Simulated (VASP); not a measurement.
Set up this calculation in VASP 6.6.1, as the native input.

```yaml
Task: single point
Functional: PBE
Dispersion: D3(BJ)
Potentials_or_basis: VASP PAW PBE potentials, release 64 (Ti_sv)
Cutoff: 400 eV
k_mesh: 2 × 2 × 1
Occupations: fermi-dirac, width 0.05 eV
Spin: no spin polarisation
Dipole_correction: no
Further_INCAR_settings: ALGO = Normal; EDIFF = 1e-06; NBANDS = 84; NELMDL = -8
```

The structure of Ti lies in POSCAR:

```
Ti
1.0
    5.9000000000      0.0000000000      0.0000000000
    2.9500000000      5.1095500000      0.0000000000
    0.0000000000      0.0000000000     15.6846000000
Ti
12
Direct
    0.0000000000      0.0000000000      0.0637568060
    0.5000000000      0.0000000000      0.0637568060
   -0.0000024464      0.5000048928      0.0637568060
    0.4999975536      0.5000048928      0.0637568060
   -0.1209898139      0.3072677633      0.1949300588
    0.3759252453      0.2619800178      0.2065401732
   -0.1519049867      0.7581489564      0.2124313020
    0.3425171791      0.8169995401      0.1846397103
    0.0243225549     -0.0525095165      0.3554760721
    0.4708491384      0.0025051130      0.3423357943
   -0.0368518673      0.4489240735      0.3581283552
    0.4761063515      0.4825669580      0.3254274894
```

One way to write it, as run:

INCAR

```
SYSTEM = Ti
PREC = Accurate
ENCUT = 400
EDIFF = 1E-6
ISMEAR = -1
SIGMA = 0.05
LREAL = .FALSE.
LASPH = .TRUE.
NELM = 120
ALGO = Normal
ISIF = 2
LWAVE = .FALSE.
LCHARG = .FALSE.
GGA = PE
IVDW = 12
NBANDS = 84
GGA_COMPAT = .FALSE.
NELMDL = -8
```

KPOINTS

```
Automatic mesh
0
G
  2 2 1
  0 0 0
```

Potentials or basis: VASP PAW PBE potentials, release 64 (Ti_sv).

Run with:

```console
$ cat potpaw_PBE.64/Ti_sv/POTCAR > POTCAR
$ mpirun -np 1 vasp_std > vasp.out
```

Results of the run:

```json
{
 "Largest force": "2.128 eV/Å",
 "Band gap on the k mesh": "zero (bands 72 and 73 overlap by 0.52 eV)",
 "Dispersion energy per atom": "-0.407 eV"
}
```

Caveat: the k points lie up to 0.61 Å⁻¹ apart, too coarse for converged energies and pressures of a metal; the atoms stand as in a frame of molecular dynamics; there is no dipole correction, which matters where the two faces differ.

Run time: 6.7 min on 1 thread of Intel(R) Xeon(R) Processor (Emerald Rapids), on a shared host, peak memory 0.46 GiB.
